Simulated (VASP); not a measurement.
Here is a VASP 6.6.1 calculation.

File INCAR:

```
SYSTEM = Cs2NaP
PREC     = Accurate       ! precision mode
ENCUT    = 600            ! plane-wave cutoff, eV
EDIFF    = 1E-6           ! SCF threshold, eV
ISMEAR   = 0              ! smearing method
SIGMA    = 0.1            ! smearing width, eV
LREAL    = .FALSE.        ! projectors in reciprocal space
LASPH    = .TRUE.         ! aspherical terms in the spheres
NELM     = 60             ! most SCF steps
ALGO     = Normal         ! electronic algorithm
ISIF     = 3              ! what is computed and relaxed
LWAVE    = .FALSE.        ! write WAVECAR
LCHARG   = .FALSE.        ! write CHGCAR
GGA      = PE             ! functional
IBRION   = 2              ! ionic algorithm
NSW      = 90             ! ionic steps
EDIFFG   = -0.04          ! ionic threshold
```

Contents of KPOINTS:

```
regular mesh
0
G
  4 4 4
  0 0 0
```

File POSCAR:

```
Cs2NaP
1.0
    6.2597221100      0.0000000000      0.0000000000
    0.0000000000      6.2597221100      0.0000000000
    0.0000000000      0.0000000000      4.4312268200
Cs Na P
2 1 1
Direct
    0.0000000000      0.5000000000      0.0000000000
    0.5000000000      0.0000000000      0.0000000000
    0.5000000000      0.5000000000      0.0000000000
    0.0000000000      0.0000000000      0.0000000000
```

Potentials or basis: VASP PAW PBE potentials, release 64 (Cs_sv, Na_pv, P).

Command:

```bash
$ cat potpaw_PBE.64/Cs_sv/POTCAR potpaw_PBE.64/Na_pv/POTCAR potpaw_PBE.64/P/POTCAR > POTCAR
$ mpirun -np 1 vasp_std > vasp.out
```

**Question.** Estimate the space group after relaxing (to 0.1 Å).

**Answer.** P4/mmm (No. 123).

**Question.** Estimate the relaxed cell.

**Answer.** a = 7.243 Å, b = 7.243 Å, c = 3.920 Å, α = 90.00°, β = 90.00°, γ = 90.00°.

**Question.** What does it give for the relaxed volume?

**Answer.** 51.42 Å³/atom.

Step by step:
```tsv
step	energy change (eV)	largest force (eV/Å)	pressure (GPa)	volume (Å³)
1	0.0000	0.0000	3.93	173.63
2	-0.7510	0.0000	0.95	201.22
3	-0.8859	0.0000	0.13	216.55
4	-0.8469	0.0000	-0.81	248.46
5	-0.9107	0.0000	-0.34	229.34
6	-0.9111	0.0000	-0.30	227.78
7	-0.9108	0.0000	-0.26	226.64
8	-0.9262	0.0000	-0.23	223.17
9	-0.9617	0.0000	-0.12	212.74
10	-0.9474	0.0000	0.43	191.94
11	-0.9734	0.0000	0.00	205.67
```

Caveat: the volume moved by over 15 % at a fixed basis, so the end points are rough.

Timing: the PBE cell relaxation behind this (4 atoms in its input) took 5 min on one MPI rank of AMD EPYC 9R45 (Zen 5). The host was shared with other jobs.
